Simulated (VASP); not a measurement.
# AlCu3 (Fm-3m) in VASP: a series of runs

AlCu3 is run at these levels: PBEsol; tasks: single point, relaxation of cell and atoms.

Everything below comes from runs of VASP 6.6.1. Logs are shortened: lines on timing, memory, paths and dates and some standing lists are left out, and cuts for length are marked.

## (1) The cell of the first run

The structure is cubic, space group Fm-3m (No. 225). The conventional cell has a = 5.767 Å, b = 5.767 Å, c = 5.767 Å, α = 90.00°, β = 90.00°, γ = 90.00°. Within 3.3 Å of Al (site symmetry m-3m) lie 14 Cu at 2.50 to 2.88 Å. Within 3.3 Å of Cu (site symmetry m-3m) lie 8 Cu at 2.50 Å and 6 Al at 2.88 Å. Cu (site symmetry -43m) has 4 Al at 2.50 Å and 10 Cu at 2.50 to 2.88 Å within 3.3 Å.

## (2) Single point, PBEsol

File INCAR:

```
PREC = Accurate
ENCUT = 520
EDIFF = 1E-6
ISMEAR = 0
SIGMA = 0.1
LREAL = F
LASPH = T
NELM = 100
ALGO = Normal
ISIF = 2
LWAVE = F
LCHARG = F
GGA = PS
NBANDS = 26
```

File KPOINTS:

```
Automatic mesh
0
Gamma
  12 12 12
```

File POSCAR:

```
AlCu3
1.0
    0.0000000000      2.8834705128      2.8834705128
    2.8834705128      0.0000000000      2.8834705128
    2.8834705128      2.8834705128      0.0000000000
Al Cu
1 3
Direct
    0.0000000000      0.0000000000      0.0000000000
    0.5000000000      0.5000000000      0.5000000000
    0.2500000000      0.2500000000      0.2500000000
    0.7500000000      0.7500000000      0.7500000000
```

Potentials or basis: VASP PAW PBE potentials, release 64 (Al, Cu).

Started as:

```bash
$ cat potpaw_PBE.64/Al/POTCAR potpaw_PBE.64/Cu/POTCAR > POTCAR
$ mpirun -np 1 vasp_std > vasp.out
```

OUTCAR:

```text
PREC = Accurate
   ENCUT = 520
   EDIFF = 1E-6
   ISMEAR = 0
   LREAL = F
   LASPH = T
   NELM = 100
   ISIF = 2
   GGA = PS

 ion  position               nearest neighbor table
   1  0.000  0.000  0.000-   4 2.50   4 2.50   4 2.50   3 2.50   3 2.50   3 2.50   4 2.50   3 2.50
                             2 2.88   2 2.88   2 2.88   2 2.88   2 2.88   2 2.88
   2  0.500  0.500  0.500-   3 2.50   3 2.50   3 2.50   4 2.50   4 2.50   4 2.50   4 2.50   3 2.50
                             1 2.88   1 2.88   1 2.88   1 2.88   1 2.88   1 2.88
   3  0.250  0.250  0.250-   1 2.50   1 2.50   1 2.50   2 2.50   2 2.50   2 2.50   2 2.50   1 2.50

   4  0.750  0.750  0.750-   2 2.50   2 2.50   2 2.50   1 2.50   1 2.50   1 2.50   2 2.50   1 2.50

  LATTYP: Found a face centered cubic cell.
 ALAT       =     5.7669410256

  Lattice vectors:

 A1 = (   0.0000000000,   2.8834705128,   2.8834705128)
 A2 = (   2.8834705128,   0.0000000000,   2.8834705128)
 A3 = (   2.8834705128,   2.8834705128,   0.0000000000)

Analysis of symmetry for initial positions (statically):
=====================================================================
 Subroutine PRICEL returns:
 Original cell was already a primitive cell.

 Routine SETGRP: Setting up the symmetry group for a
 face centered cubic supercell.

 Subroutine GETGRP returns: Found 48 space group operations
 (whereof 48 operations were pure point group operations)
 out of a pool of 48 trial point group operations.

The static configuration has the point symmetry O_h .

Analysis of symmetry for dynamics (positions and initial velocities):
=====================================================================
 Subroutine PRICEL returns:
 Original cell was already a primitive cell.

 Routine SETGRP: Setting up the symmetry group for a
 face centered cubic supercell.

 Subroutine GETGRP returns: Found 48 space group operations
 (whereof 48 operations were pure point group operations)
 out of a pool of 48 trial point group operations.

The dynamic configuration has the point symmetry O_h .

 Subroutine INISYM returns: Found 48 space group operations
 (whereof 48 operations are pure point group operations),
 and found     1 'primitive' translations

----------------------------------------------------------------------------------------

                                     Primitive cell

  volume of cell :      47.9487

  direct lattice vectors                    reciprocal lattice vectors
     0.000000000  2.883470513  2.883470513    -0.173402155  0.173402155  0.173402155
     2.883470513  0.000000000  2.883470513     0.173402155 -0.173402155  0.173402155
     2.883470513  2.883470513  0.000000000     0.173402155  0.173402155 -0.173402155

  length of vectors
     4.077843106  4.077843106  4.077843106     0.300341342  0.300341342  0.300341342

  position of ions in fractional coordinates (direct lattice)
     0.000000000  0.000000000  0.000000000
     0.500000000  0.500000000  0.500000000
     0.250000000  0.250000000  0.250000000
     0.750000000  0.750000000  0.750000000

  ion indices of the primitive-cell ions
   primitive index   ion index
                 1           1
                 2           2
                 3           3
                 4           4

----------------------------------------------------------------------------------------

 KPOINTS: Automatic mesh

Automatic generation of k-mesh.
 Grid dimensions read from file:
 generate k-points for:   12   12   12

 Generating k-lattice:

  Cartesian coordinates                     Fractional coordinates (reciprocal lattice)
    -0.014450180  0.014450180  0.014450180     0.083333333  0.000000000  0.000000000
     0.014450180 -0.014450180  0.014450180     0.000000000  0.083333333  0.000000000
     0.014450180  0.014450180 -0.014450180     0.000000000  0.000000000  0.083333333

  Length of vectors
     0.025028445  0.025028445  0.025028445

  Shift w.r.t. Gamma in fractional coordinates (k-lattice)
     0.000000000  0.000000000  0.000000000

 Subroutine IBZKPT returns following result:
 ===========================================

 Found     72 irreducible k-points:

 Following reciprocal coordinates:
            Coordinates               Weight
  0.000000  0.000000  0.000000      1.000000
  0.083333  0.000000  0.000000      8.000000
  0.166667  0.000000  0.000000      8.000000
  0.250000  0.000000  0.000000      8.000000
  0.333333  0.000000  0.000000      8.000000
  0.416667  0.000000  0.000000      8.000000
[... 16 lines left out ...]
  0.500000  0.166667  0.000000     24.000000
 -0.416667  0.166667  0.000000     24.000000
 [... further k-points ...]
   k-points           NKPTS =     72   k-points in BZ     NKDIM =     72   number of bands    NBANDS=     26
   number of dos      NEDOS =    301   number of ions     NIONS =      4
   total plane-waves  NPLWV =  27000
   dimension x,y,z NGX =    30 NGY =   30 NGZ =   30
   dimension x,y,z NGXF=    60 NGYF=   60 NGZF=   60
   ions per type =               1   3
   NGX,Y,Z   is equivalent  to a cutoff of  12.23, 12.23, 12.23 a.u.
   NGXF,Y,Z  is equivalent  to a cutoff of  24.46, 24.46, 24.46 a.u.
 SYSTEM =  unknown system
   PREC   = accura    normal or accurate (medium, high low for compatibility)
   ISTART =      0    job   : 0-new  1-cont  2-samecut
   ICHARG =      2    charge: 1-file 2-atom 10-const
   ISPIN  =      1    spin polarized calculation?
   LNONCOLLINEAR =      F non collinear calculations
   LSORBIT =      F    spin-orbit coupling
   LASPH  =      T    aspherical Exc in radial PAW
   ENCUT  =  520.0 eV  38.22 Ry    6.18 a.u.   7.58  7.58  7.58*2*pi/ulx,y,z
   NELM   =    100;   NELMIN=  2; NELMDL= -5     # of ELM steps
   EDIFF  = 0.1E-05   stopping-criterion for ELM
   LREAL  =      F    real-space projection
   EDIFFG = 0.1E-04   stopping-criterion for IOM
   NSW    =      0    number of steps for IOM
   IBRION =     -1    ionic relax: 0-MD 1-quasi-New 2-CG
   NFREE  =      0    steps in history (QN), initial steepest desc. (CG)
   ISIF   =      2    stress and relaxation
   ISYM   =      2    0-nonsym 1-usesym 2-fastsym
   POTIM  = 0.5000    time-step for ionic-motion
   TEBEG  =    0.0;   TEEND  =   0.0 temperature during run
   PSTRESS=    0.0 pullay stress
   NELECT =      36.0000    total number of electrons
   NUPDOWN=      -1.0000    fix difference up-down
   EMIN   =  10.00;   EMAX   =-10.00  energy-range for DOS
   EFERMI =   0.00;   METHOD = LEGACY
   ISMEAR =     0;   SIGMA  =   0.10  broadening in eV -4-tet -1-fermi 0-gaus
   EFERMI_NEDOS =   21; number of points for ismear=-14 and -15
   IALGO  =     38    algorithm
   IMIX   =      4    mixing-type and parameters
     AMIX     =   0.40;   BMIX     =  1.00
     AMIX_MAG =   1.60;   BMIX_MAG =  1.00
  volume/ion in A,a.u.               =      11.99        80.89
  Fermi-wavevector in a.u.,A,eV,Ry     =   1.487933  2.811786 30.122560  2.213946
  Thomas-Fermi vector in A             =   2.601032
   LORBIT       =      0    0 simple, 1 ext, 2 COOP (PROOUT), +10 PAW based schemes
   GGA     = PS    functional components
   LHFCALC =     F    Hartree Fock is set to
   AEXX    =    0.0000 exact exchange contribution
   IVDW    =     0    specifies the selected vdW correction
   LEPSILON=     F    determine dielectric tensor
   LRPA    =     F    only Hartree local field effects (RPA)
 non-spin polarized calculation
 Gauss-broadening in eV      SIGMA  =   0.10
  energy-cutoff  :      520.00
  volume of cell :       47.95
 maximum number of plane-waves:      1308
   NGX = 15   NGY = 15   NGZ = 15

 number of electron      35.9999979 magnetization

 Free energy of the ion-electron system (eV)
  ---------------------------------------------------
  ext. energy  EPLUGINS =         0.00000000
  ---------------------------------------------------
  free energy    TOTEN  =       -17.73153361 eV

  energy without entropy =      -17.72665940  energy(sigma->0) =      -17.72909650

 E-fermi :   8.5788     XC(G=0): -12.4976

 val. band max:        8.5506698599   @ k =   0.3333   0.2500   0.0833
 cond. band min:       8.5832865119   @ k =  -0.1667   0.1667   0.0000
 fundamental gap:      0.0326166520
 Fermi energy:         8.5788244197

 k-point     1 :       0.0000    0.0000    0.0000
  band No.  band energies     occupation
      1      -2.0628      2.00000
      2       3.8534      2.00000
      3       3.8534      2.00000
      4       3.9400      2.00000
      5       3.9400      2.00000
      6       3.9400      2.00000
[... 18 lines left out ...]
     25      15.4302      0.00000
     26      15.4302      0.00000

 k-point     2 :       0.0833    0.0000    0.0000
  band No.  band energies     occupation
      1      -1.9660      2.00000
      2       3.8252      2.00000
      3       3.8252      2.00000
      4       3.9004      2.00000
      5       4.0104      2.00000
      6       4.0104      2.00000
[... 18 lines left out ...]
     25      15.1361      0.00000
     26      15.3404      0.00000

 k-point     3 :       0.1667    0.0000    0.0000
  band No.  band energies     occupation
      1      -1.6778      2.00000
      2       3.7838      2.00000
      3       3.8161      2.00000
      4       3.8161      2.00000
      5       4.1386      2.00000
      6       4.1386      2.00000
[... 18 lines left out ...]
     25      15.0143      0.00000
     26      15.7464      0.00000

 k-point     4 :       0.2500    0.0000    0.0000
  band No.  band energies     occupation
      1      -1.2049      2.00000
      2       3.5349      2.00000
      3       3.8466      2.00000
      4       3.8466      2.00000
      5       4.2789      2.00000
      6       4.2789      2.00000
[... 18 lines left out ...]
     25      15.7845      0.00000
     26      16.7293      0.00000
[... 496 lines left out ...]
      1      -0.0014      2.00000
      2       2.7841      2.00000
      3       3.7502      2.00000
      4       4.1462      2.00000
      5       4.1972      2.00000
      6       4.3958      2.00000
[... 18 lines left out ...]
     25      19.1263      0.00000
     26      20.1195      0.00000

 k-point    23 :       0.5000    0.1667    0.0000
  band No.  band energies     occupation
      1       0.7883      2.00000
      2       2.0571      2.00000
      3       3.7018      2.00000
      4       4.1550      2.00000
      5       4.1915      2.00000
      6       4.4423      2.00000
[... 18 lines left out ...]
     25      19.1129      0.00000
     26      20.5122      0.00000

 k-point    24 :      -0.4167    0.1667    0.0000
  band No.  band energies     occupation
      1       1.0334      2.00000
      2       1.8242      2.00000
      3       3.7239      2.00000
      4       4.0925      2.00000
      5       4.1760      2.00000
      6       4.4682      2.00000
[... 18 lines left out ...]
     25      17.7778      0.00000
     26      19.0059      0.00000

 [... further k-points ...]
[... 5 lines left out ...]
  --------------------------------------------------------------------------------------
  -------------------------------------------------------------------------------------
  Total        0.2125931      0.2125931      0.2125931      0.0000000     -0.0000000     -0.0000000
  in kB        7.1036778      7.1036778      7.1036778      0.0000000     -0.0000000     -0.0000000
  external PRESSURE =       7.1036778 kB  Pullay stress =       0.0000000 kB

 VOLUME and BASIS-vectors are now :
 -----------------------------------------------------------------------------
  energy-cutoff  :      520.00
  volume of cell :       47.95
      direct lattice vectors                 reciprocal lattice vectors
     0.000000000  2.883470513  2.883470513    -0.173402155  0.173402155  0.173402155
     2.883470513  0.000000000  2.883470513     0.173402155 -0.173402155  0.173402155
     2.883470513  2.883470513  0.000000000     0.173402155  0.173402155 -0.173402155

 POSITION                                       TOTAL-FORCE (eV/Angst)
 -----------------------------------------------------------------------------------
      0.00000      0.00000      0.00000         0.000000      0.000000     -0.000000
      2.88347      2.88347      2.88347         0.000000      0.000000     -0.000000
      1.44174      1.44174      1.44174         0.000000      0.000000      0.000000
      4.32521      4.32521      4.32521        -0.000000     -0.000000     -0.000000
 -----------------------------------------------------------------------------------
    total drift:                                0.000000     -0.000000      0.000000

  FREE ENERGIE OF THE ION-ELECTRON SYSTEM (eV)
  ---------------------------------------------------
  free  energy   TOTEN  =       -17.7315336053 eV

  energy  without entropy=      -17.7266593990  energy(sigma->0) =      -17.72909650
```

It took 85 s on 1 thread of Intel Xeon Platinum 8488C (Sapphire Rapids), shared host; peak memory 0.22 GiB.

What came out:

```yaml
Free_energy: -17.7315 eV
Pressure: 0.7 GPa
Band_gap_on_the_k_mesh: zero (bands 18 and 19 overlap by 5.87 eV)
```

Levels at points of the mesh, in eV from the Fermi level:
```csv
k point,band 16,band 17,band 18,band 19,band 20,band 21
"(0.00, 0.00, 0.00)",-2.48,3.77,3.77,3.77,4.19,4.19
"(0.50, 0.00, 0.00)",-2.43,-2.15,2.69,2.69,2.95,2.95
"(0.50, 0.50, 0.00)",-2.30,-2.15,-2.15,-2.10,2.01,2.38
```

Caveat: the PAW data sets were made with another functional, which shifts forces and pressure a little.

## (3) Relaxation of cell and atoms, PBEsol

This run uses another cell than the first one, of 12.04 Å³/atom.

File INCAR:

```
SYSTEM = AlCu3
PREC = Accurate
ENCUT = 600
EDIFF = 1E-6
ISMEAR = 0
SIGMA = 0.1
LREAL = .FALSE.
LASPH = .TRUE.
NELM = 100
ALGO = Normal
ISIF = 3
LWAVE = .FALSE.
LCHARG = .FALSE.
GGA = PS
IBRION = 2
NSW = 100
EDIFFG = -0.005
```

File KPOINTS:

```
Automatic mesh
0
G
  12 12 12
  0 0 0
```

File POSCAR:

```
AlCu3
1.0
    0.0000000000      2.8880109880      2.8880109880
    2.8880109880      0.0000000000      2.8880109880
    2.8880109880      2.8880109880      0.0000000000
Al Cu
1 3
Direct
    0.0000000000      0.0000000000      0.0000000000
    0.5000000000      0.5000000000      0.5000000000
    0.2500000000      0.2500000000      0.2500000000
    0.7500000000      0.7500000000      0.7500000000
```

Potentials or basis: VASP PAW PBE potentials, release 64 (Al, Cu).

Started as:

```bash
$ cat potpaw_PBE.64/Al/POTCAR potpaw_PBE.64/Cu/POTCAR > POTCAR
$ mpirun -np 1 vasp_std > vasp.out
```

OUTCAR:

```text
SYSTEM = AlCu3
   PREC = Accurate
   ENCUT = 600
   EDIFF = 1E-6
   ISMEAR = 0
   LREAL = .FALSE.
   LASPH = .TRUE.
   NELM = 100
   ISIF = 3
   GGA = PS
   IBRION = 2
   NSW = 100
   EDIFFG = -0.005

 ion  position               nearest neighbor table
   1  0.000  0.000  0.000-   4 2.50   4 2.50   4 2.50   3 2.50   4 2.50   3 2.50   3 2.50   3 2.50
                             2 2.89   2 2.89   2 2.89   2 2.89   2 2.89   2 2.89
   2  0.500  0.500  0.500-   3 2.50   3 2.50   3 2.50   3 2.50   4 2.50   4 2.50   4 2.50   4 2.50
                             1 2.89   1 2.89   1 2.89   1 2.89   1 2.89   1 2.89
[... 855 lines left out ...]
  -------------------------------------------------------------------------------------
  Total       -0.0188879     -0.0188879     -0.0188879      0.0000000      0.0000000      0.0000000
  in kB       -0.6286518     -0.6286518     -0.6286518      0.0000000      0.0000000      0.0000000
  external PRESSURE =      -0.6286518 kB  Pullay stress =       0.0000000 kB

 VOLUME and BASIS-vectors are now :
 -----------------------------------------------------------------------------
  energy-cutoff  :      600.00
  volume of cell :       48.14
      direct lattice vectors                 reciprocal lattice vectors
    -0.000000000  2.887253767  2.887253767    -0.173174941  0.173174941  0.173174941
     2.887253767 -0.000000000  2.887253767     0.173174941 -0.173174941  0.173174941
     2.887253767  2.887253767 -0.000000000     0.173174941  0.173174941 -0.173174941

 POSITION                                       TOTAL-FORCE (eV/Angst)
 -----------------------------------------------------------------------------------
      5.77451      5.77451      5.77451        -0.000000     -0.000000     -0.000000
      2.88725      2.88725      2.88725        -0.000000     -0.000000     -0.000000
      1.44363      1.44363      1.44363         0.000000      0.000000      0.000000
      4.33088      4.33088      4.33088         0.000000      0.000000     -0.000000
 -----------------------------------------------------------------------------------
    total drift:                                0.000000      0.000000      0.000000

  FREE ENERGIE OF THE ION-ELECTRON SYSTEM (eV)
  ---------------------------------------------------
  free  energy   TOTEN  =       -17.7323831771 eV

  energy  without entropy=      -17.7275099653  energy(sigma->0) =      -17.72994657

 reached required accuracy - stopping structural energy minimisation
```

Run time: 2 min. Hardware: 1 thread of Intel Xeon Platinum 8488C (Sapphire Rapids), shared host; peak memory 0.25 GiB.

What came out:

```
Free energy                           : -17.7324 eV
Relaxed volume                        : 12.03 Å³/atom
Relaxed cell                          : a = 4.083 Å, b = 4.083 Å, c = 4.083 Å, α = 60.00°, β = 60.00°, γ = 60.00°
Space group after relaxing (to 0.1 Å) : Fm-3m (No. 225)
Energy gained by relaxing             : 0.0 meV/atom
Ionic steps                           : 2
Pressure after relaxing               : -0.1 GPa
Band gap on the k mesh                : zero (bands 18 and 19 overlap by 5.86 eV)
```

Final structure:
```
Al Cu
1.0
     0.00000    2.88725    2.88725
     2.88725    0.00000    2.88725
     2.88725    2.88725    0.00000
Al Cu
1 3
Cartesian
  5.7745 5.7745 5.7745
  2.8873 2.8873 2.8873
  1.4436 1.4436 1.4436
  4.3309 4.3309 4.3309
```

Caveat: the PAW data sets were made with another functional, which shifts forces and pressure a little.

(Part 1 of 2 ends here.)

The gap in the log of VASP goes by the Fermi energy; the results here count the filled bands.